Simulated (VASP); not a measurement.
A run of VASP 6.6.1 is set up as follows.

INCAR

```
SYSTEM = SiS3
PREC = Accurate
ENCUT = 500
EDIFF = 1E-6
ISMEAR = 0
SIGMA = 0.1
LREAL = .False.
LASPH = .True.
NELM = 120
ALGO = Normal
ISIF = 2
LWAVE = .False.
LCHARG = .False.
GGA = PE
NBANDS = 19
GGA_COMPAT = .False.
```

Contents of KPOINTS:

```
Automatic mesh
0
Gamma
  4 4 4
  0 0 0
```

File POSCAR:

```
SiS3
1.0
   -2.5990129150      2.5990129150      2.5990129150
    2.5990129150     -2.5990129150      2.5990129150
    2.5990129150      2.5990129150     -2.5990129150
Si S
1 3
Direct
    0.0000000000      0.0000000000      0.0000000000
    0.0000000000      0.5000000000      0.5000000000
    0.5000000000      0.0000000000      0.5000000000
    0.5000000000      0.5000000000      0.0000000000
```

Potentials or basis: VASP PAW PBE potentials, release 64 (Si, S).

Command:

```sh
$ cat potpaw_PBE.64/Si/POTCAR potpaw_PBE.64/S/POTCAR > POTCAR
$ mpirun -np 1 vasp_std > vasp.out
```

Question: What does it give for the pressure?

Answer: -0.1 GPa.

Question: Estimate the band gap on the k mesh.

Answer: Zero (bands 11 and 12 overlap by 4.99 eV).

Caveat: the k points lie up to 0.43 Å⁻¹ apart, too coarse for converged energies and pressures of a metal.

The PBE single point behind this (4 atoms in its input) took 17 s of wall time on one MPI rank of AMD EPYC (Zen 3). The host was shared with other jobs.
